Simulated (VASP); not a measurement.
# HfTa2 (Fd-3m) in VASP: notebook

HfTa2 is run at these levels: PBEsol; tasks: single point.

All numbers are computed with VASP 6.6.1; they aren't measurements. Logs are shortened: lines on timing, memory, paths and dates and some standing lists are left out, and cuts for length are marked.

### Step 1. The cell of the first run

Symmetry: Fd-3m, No. 227, cubic system. The conventional cell has a = 7.658 Å, b = 7.658 Å, c = 7.658 Å, α = 90.00°, β = 90.00°, γ = 90.00°. Within 3.6 Å of Ta (site symmetry -3m) lie 6 Ta at 2.71 Å and 6 Hf at 3.17 Å. Hf (site symmetry -43m) has 12 Ta at 3.17 Å and 4 Hf at 3.32 Å within 4.2 Å.

### Step 2. Single point, PBEsol

File INCAR:

```
SYSTEM = HfTa2
PREC = Accurate ; ENCUT = 500
EDIFF = 1E-6 ; ISMEAR = 1
SIGMA = 0.0184 ; LREAL = .FALSE.
LASPH = .TRUE. ; NELM = 120
ALGO = Normal ; ISIF = 2
LWAVE = .FALSE. ; LCHARG = .FALSE.
GGA = PS ; NBANDS = 41
GGA_COMPAT = .FALSE.
```

File KPOINTS:

```
regular mesh
0
G
  4 4 4
  0 0 0
```

File POSCAR:

```
HfTa2
1.0
    0.0000000000      3.8288930000      3.8288930000
    3.8288930000      0.0000000000      3.8288930000
    3.8288930000      3.8288930000      0.0000000000
Ta Hf
4 2
Direct
    0.6250000000      0.6250000000      0.6250000000
    0.1250000000      0.6250000000      0.6250000000
    0.6250000000      0.6250000000      0.1250000000
    0.6250000000      0.1250000000      0.6250000000
    0.0000000000      0.0000000000      0.0000000000
    0.2500000000      0.2500000000      0.2500000000
```

Potentials or basis: VASP PAW PBE potentials, release 64 (Ta_pv, Hf_pv).

Run with:

```console
$ cat potpaw_PBE.64/Ta_pv/POTCAR potpaw_PBE.64/Hf_pv/POTCAR > POTCAR
$ mpirun -np 1 vasp_std > vasp.out
```

OUTCAR:

```text
SYSTEM = HfTa2
   PREC = Accurate
   ENCUT = 500
   EDIFF = 1E-6
   ISMEAR = 1
   LREAL = .FALSE.
   LASPH = .TRUE.
   NELM = 120
   ISIF = 2
   GGA = PS

 ion  position               nearest neighbor table
   1  0.625  0.625  0.625-   2 2.71   3 2.71   4 2.71   3 2.71   4 2.71   2 2.71   6 3.17   5 3.17
                             6 3.17   5 3.17   6 3.17   5 3.17
   2  0.125  0.625  0.625-   1 2.71   3 2.71   4 2.71   1 2.71   3 2.71   4 2.71   6 3.17   5 3.17
                             5 3.17   6 3.17   5 3.17   6 3.17
   3  0.625  0.625  0.125-   1 2.71   1 2.71   2 2.71   4 2.71   4 2.71   2 2.71   6 3.17   5 3.17
                             6 3.17   5 3.17   6 3.17   5 3.17
   4  0.625  0.125  0.625-   1 2.71   3 2.71   1 2.71   2 2.71   3 2.71   2 2.71   6 3.17   5 3.17
                             6 3.17   5 3.17   6 3.17   5 3.17
   5  0.000  0.000  0.000-   2 3.17   3 3.17   4 3.17   1 3.17   2 3.17   3 3.17   1 3.17   2 3.17
                             4 3.17   1 3.17   3 3.17   4 3.17   6 3.32   6 3.32   6 3.32   6 3.32
   6  0.250  0.250  0.250-   2 3.17   3 3.17   4 3.17   1 3.17   2 3.17   4 3.17   1 3.17   2 3.17
                             3 3.17   1 3.17   3 3.17   4 3.17   5 3.32   5 3.32   5 3.32   5 3.32

  LATTYP: Found a face centered cubic cell.
 ALAT       =     7.6577860000

  Lattice vectors:

 A1 = (   0.0000000000,   3.8288930000,   3.8288930000)
 A2 = (   3.8288930000,   0.0000000000,   3.8288930000)
 A3 = (   3.8288930000,   3.8288930000,   0.0000000000)

Analysis of symmetry for initial positions (statically):
=====================================================================
 Subroutine PRICEL returns:
 Original cell was already a primitive cell.

 Routine SETGRP: Setting up the symmetry group for a
 face centered cubic supercell.

 Subroutine GETGRP returns: Found 48 space group operations
 (whereof 24 operations were pure point group operations)
 out of a pool of 48 trial point group operations.

The static configuration has the point symmetry T_d .
 The point group associated with its full space group is O_h .

Analysis of symmetry for dynamics (positions and initial velocities):
=====================================================================
 Subroutine PRICEL returns:
 Original cell was already a primitive cell.

 Routine SETGRP: Setting up the symmetry group for a
 face centered cubic supercell.

 Subroutine GETGRP returns: Found 48 space group operations
 (whereof 24 operations were pure point group operations)
 out of a pool of 48 trial point group operations.

The dynamic configuration has the point symmetry T_d .
 The point group associated with its full space group is O_h .

 Subroutine INISYM returns: Found 48 space group operations
 (whereof 24 operations are pure point group operations),
 and found     1 'primitive' translations

----------------------------------------------------------------------------------------

                                     Primitive cell

  volume of cell :     112.2664

  direct lattice vectors                    reciprocal lattice vectors
     0.000000000  3.828893000  3.828893000    -0.130586047  0.130586047  0.130586047
     3.828893000  0.000000000  3.828893000     0.130586047 -0.130586047  0.130586047
     3.828893000  3.828893000  0.000000000     0.130586047  0.130586047 -0.130586047

  length of vectors
     5.414872409  5.414872409  5.414872409     0.226181668  0.226181668  0.226181668

  position of ions in fractional coordinates (direct lattice)
     0.625000000  0.625000000  0.625000000
     0.125000000  0.625000000  0.625000000
     0.625000000  0.625000000  0.125000000
     0.625000000  0.125000000  0.625000000
     0.000000000  0.000000000  0.000000000
     0.250000000  0.250000000  0.250000000

  ion indices of the primitive-cell ions
   primitive index   ion index
                 1           1
                 2           2
                 3           3
                 4           4
                 5           5
                 6           6

----------------------------------------------------------------------------------------

 KPOINTS: regular mesh

Automatic generation of k-mesh.
 Grid dimensions read from file:
 generate k-points for:    4    4    4

 Generating k-lattice:

  Cartesian coordinates                     Fractional coordinates (reciprocal lattice)
    -0.032646512  0.032646512  0.032646512     0.250000000  0.000000000  0.000000000
     0.032646512 -0.032646512  0.032646512     0.000000000  0.250000000  0.000000000
     0.032646512  0.032646512 -0.032646512     0.000000000  0.000000000  0.250000000

  Length of vectors
     0.056545417  0.056545417  0.056545417

  Shift w.r.t. Gamma in fractional coordinates (k-lattice)
     0.000000000  0.000000000  0.000000000

 Subroutine IBZKPT returns following result:
 ===========================================

 Found      8 irreducible k-points:

 Following reciprocal coordinates:
            Coordinates               Weight
  0.000000  0.000000  0.000000      1.000000
  0.250000  0.000000  0.000000      8.000000
  0.500000  0.000000  0.000000      4.000000
  0.250000  0.250000  0.000000      6.000000
  0.500000  0.250000  0.000000     24.000000
 -0.250000  0.250000  0.000000     12.000000
  0.500000  0.500000  0.000000      3.000000
 -0.250000  0.500000  0.250000      6.000000
   k-points           NKPTS =      8   k-points in BZ     NKDIM =      8   number of bands    NBANDS=     41
   number of dos      NEDOS =    301   number of ions     NIONS =      6
   total plane-waves  NPLWV =  64000
   dimension x,y,z NGX =    40 NGY =   40 NGZ =   40
   dimension x,y,z NGXF=    80 NGYF=   80 NGZF=   80
   ions per type =               4   2
   NGX,Y,Z   is equivalent  to a cutoff of  12.28, 12.28, 12.28 a.u.
   NGXF,Y,Z  is equivalent  to a cutoff of  24.56, 24.56, 24.56 a.u.
 SYSTEM =  HfTa2
   PREC   = accura    normal or accurate (medium, high low for compatibility)
   ISTART =      0    job   : 0-new  1-cont  2-samecut
   ICHARG =      2    charge: 1-file 2-atom 10-const
   ISPIN  =      1    spin polarized calculation?
   LNONCOLLINEAR =      F non collinear calculations
   LSORBIT =      F    spin-orbit coupling
   LASPH  =      T    aspherical Exc in radial PAW
   ENCUT  =  500.0 eV  36.75 Ry    6.06 a.u.   9.87  9.87  9.87*2*pi/ulx,y,z
   NELM   =    120;   NELMIN=  2; NELMDL= -5     # of ELM steps
   EDIFF  = 0.1E-05   stopping-criterion for ELM
   LREAL  =      F    real-space projection
   EDIFFG = 0.1E-04   stopping-criterion for IOM
   NSW    =      0    number of steps for IOM
   IBRION =     -1    ionic relax: 0-MD 1-quasi-New 2-CG
   NFREE  =      0    steps in history (QN), initial steepest desc. (CG)
   ISIF   =      2    stress and relaxation
   ISYM   =      2    0-nonsym 1-usesym 2-fastsym
   POTIM  = 0.5000    time-step for ionic-motion
   TEBEG  =    0.0;   TEEND  =   0.0 temperature during run
   PSTRESS=    0.0 pullay stress
   NELECT =      64.0000    total number of electrons
   NUPDOWN=      -1.0000    fix difference up-down
   EMIN   =  10.00;   EMAX   =-10.00  energy-range for DOS
   EFERMI =   0.00;   METHOD = LEGACY
   ISMEAR =     1;   SIGMA  =   0.02  broadening in eV -4-tet -1-fermi 0-gaus
   EFERMI_NEDOS =   21; number of points for ismear=-14 and -15
   IALGO  =     38    algorithm
   IMIX   =      4    mixing-type and parameters
     AMIX     =   0.40;   BMIX     =  1.00
     AMIX_MAG =   1.60;   BMIX_MAG =  1.00
  volume/ion in A,a.u.               =      18.71       126.27
  Fermi-wavevector in a.u.,A,eV,Ry     =   1.357433  2.565176 25.070410  1.842623
  Thomas-Fermi vector in A             =   2.484351
   LORBIT       =      0    0 simple, 1 ext, 2 COOP (PROOUT), +10 PAW based schemes
   GGA     = PS    functional components
   LHFCALC =     F    Hartree Fock is set to
   AEXX    =    0.0000 exact exchange contribution
   IVDW    =     0    specifies the selected vdW correction
   LEPSILON=     F    determine dielectric tensor
   LRPA    =     F    only Hartree local field effects (RPA)
 non-spin polarized calculation
 Methfessel and Paxton  Order N= 1 SIGMA  =   0.02
  energy-cutoff  :      500.00
  volume of cell :      112.27
 maximum number of plane-waves:      2884
   NGX = 19   NGY = 19   NGZ = 19

 number of electron      64.0000010 magnetization

 Free energy of the ion-electron system (eV)
  ---------------------------------------------------
  ext. energy  EPLUGINS =         0.00000000
  ---------------------------------------------------
  free energy    TOTEN  =       -70.55478243 eV

  energy without entropy =      -70.55542965  energy(sigma->0) =      -70.55499817

 E-fermi :   4.9762     XC(G=0): -12.3866

 val. band max:        4.9641341879   @ k =   0.5000   0.2500   0.0000
 cond. band min:       4.9892366973   @ k =   0.2500   0.0000   0.0000
 fundamental gap:      0.0251025094
 Fermi energy:         4.9761638344

 k-point     1 :       0.0000    0.0000    0.0000
  band No.  band energies     occupation
      1     -29.6676      2.00000
      2     -28.7056      2.00000
      3     -28.7056      2.00000
      4     -28.7056      2.00000
      5     -28.3875      2.00000
      6     -28.3875      2.00000
[... 33 lines left out ...]
     40       9.2128      0.00000
     41       9.2128      0.00000

 k-point     2 :       0.2500    0.0000    0.0000
  band No.  band energies     occupation
      1     -29.5027      2.00000
      2     -28.6448      2.00000
      3     -28.6317      2.00000
      4     -28.6317      2.00000
      5     -28.3379      2.00000
      6     -28.3379      2.00000
[... 33 lines left out ...]
     40       9.0070      0.00000
     41       9.2448      0.00000

 k-point     3 :       0.5000    0.0000    0.0000
  band No.  band energies     occupation
      1     -29.3123      2.00000
      2     -28.5728      2.00000
      3     -28.5728      2.00000
      4     -28.3430      2.00000
      5     -28.2982      2.00000
      6     -28.1219      2.00000
[... 33 lines left out ...]
     40       8.5424      0.00000
     41       8.6993      0.00000

 k-point     4 :       0.2500    0.2500    0.0000
  band No.  band energies     occupation
      1     -29.4294      2.00000
      2     -28.7190      2.00000
      3     -28.5540      2.00000
      4     -28.5540      2.00000
      5     -28.3883      2.00000
      6     -28.2856      2.00000
[... 33 lines left out ...]
     40       9.1334      0.00000
     41       9.1334      0.00000

 k-point     5 :       0.5000    0.2500    0.0000
  band No.  band energies     occupation
      1     -29.1710      2.00000
      2     -28.6947      2.00000
      3     -28.4513      2.00000
      4     -28.4474      2.00000
      5     -28.2442      2.00000
      6     -28.1942      2.00000
[... 33 lines left out ...]
     40       8.9440      0.00000
     41       9.0801      0.00000

 k-point     6 :      -0.2500    0.2500    0.0000
  band No.  band energies     occupation
      1     -29.2789      2.00000
      2     -28.6369      2.00000
      3     -28.5176      2.00000
      4     -28.5077      2.00000
      5     -28.3418      2.00000
      6     -28.1855      2.00000
[... 33 lines left out ...]
     40       8.9571      0.00000
     41       9.3313      0.00000

 k-point     7 :       0.5000    0.5000    0.0000
  band No.  band energies     occupation
      1     -28.9243      2.00000
      2     -28.9243      2.00000
      3     -28.2583      2.00000
      4     -28.2583      2.00000
      5     -28.2137      2.00000
      6     -28.2137      2.00000
[... 33 lines left out ...]
     40       8.8027      0.00000
     41       8.8405      0.00000

 k-point     8 :      -0.2500    0.5000    0.2500
  band No.  band energies     occupation
      1     -28.8947      2.00000
      2     -28.8947      2.00000
      3     -28.4249      2.00000
      4     -28.4249      2.00000
      5     -28.1679      2.00000
      6     -28.1679      2.00000
[... 33 lines left out ...]
     40       8.8333      0.00000
     41       9.0356      0.00000

------------------------ aborting loop because EDIFF is reached ----------------------------------------

  FORCE on cell =-STRESS in cart. coord.  units (eV):
  Direction    XX          YY          ZZ          XY          YZ          ZX
  --------------------------------------------------------------------------------------
  -------------------------------------------------------------------------------------
  Total        4.4863737      4.4863737      4.4863737      0.0000000      0.0000000      0.0000000
  in kB       64.0259953     64.0259953     64.0259953      0.0000000      0.0000000      0.0000000
  external PRESSURE =      64.0259953 kB  Pullay stress =       0.0000000 kB

 VOLUME and BASIS-vectors are now :
 -----------------------------------------------------------------------------
  energy-cutoff  :      500.00
  volume of cell :      112.27
      direct lattice vectors                 reciprocal lattice vectors
     0.000000000  3.828893000  3.828893000    -0.130586047  0.130586047  0.130586047
     3.828893000  0.000000000  3.828893000     0.130586047 -0.130586047  0.130586047
     3.828893000  3.828893000  0.000000000     0.130586047  0.130586047 -0.130586047

 POSITION                                       TOTAL-FORCE (eV/Angst)
 -----------------------------------------------------------------------------------
      4.78612      4.78612      4.78612        -0.000000     -0.000000     -0.000000
      4.78612      2.87167      2.87167        -0.000000     -0.000000     -0.000000
      2.87167      2.87167      4.78612        -0.000000     -0.000000      0.000000
      2.87167      4.78612      2.87167        -0.000000     -0.000000      0.000000
      0.00000      0.00000      0.00000         0.000000      0.000000      0.000000
      1.91445      1.91445      1.91445        -0.000000     -0.000000     -0.000000
 -----------------------------------------------------------------------------------
    total drift:                                0.000000      0.000000      0.000000

  FREE ENERGIE OF THE ION-ELECTRON SYSTEM (eV)
  ---------------------------------------------------
  free  energy   TOTEN  =       -70.5547824332 eV

  energy  without entropy=      -70.5554296518  energy(sigma->0) =      -70.55499817
```

Wall time 56 s (1 thread of Intel Xeon 8481C, shared host); peak memory 0.24 GiB.

What came out:

| Item | Value |
| --- | --- |
| Free energy | -70.5548 eV |
| Pressure | 6.4 GPa |
| Band gap on the k mesh | zero (bands 32 and 33 overlap by 0.80 eV) |

Levels at points of the mesh, in eV from the Fermi level:
```
           k point  band 28  band 29  band 30  band 31  band 32  band 33  band 34  band 35  band 36  band 37
(0.00, 0.00, 0.00)    -1.12     0.01     0.01     0.72     0.72     0.72     2.28     2.28     2.28     2.99
(0.50, 0.00, 0.00)    -0.41    -0.40    -0.40    -0.36    -0.02    -0.02     0.09     2.19     2.19     2.58
(0.50, 0.50, 0.00)    -1.17    -0.61    -0.61    -0.25    -0.25    -0.08    -0.08     1.05     1.05     2.67
```

Caveat: the cell stands under pressure; the PAW data sets were made with another functional, which shifts forces and pressure a little; spin-orbit coupling is left out, which moves the levels of the heavy elements.

(Part 1 of 2 ends here.)

The gap in the log of VASP goes by the Fermi energy; the results here count the filled bands.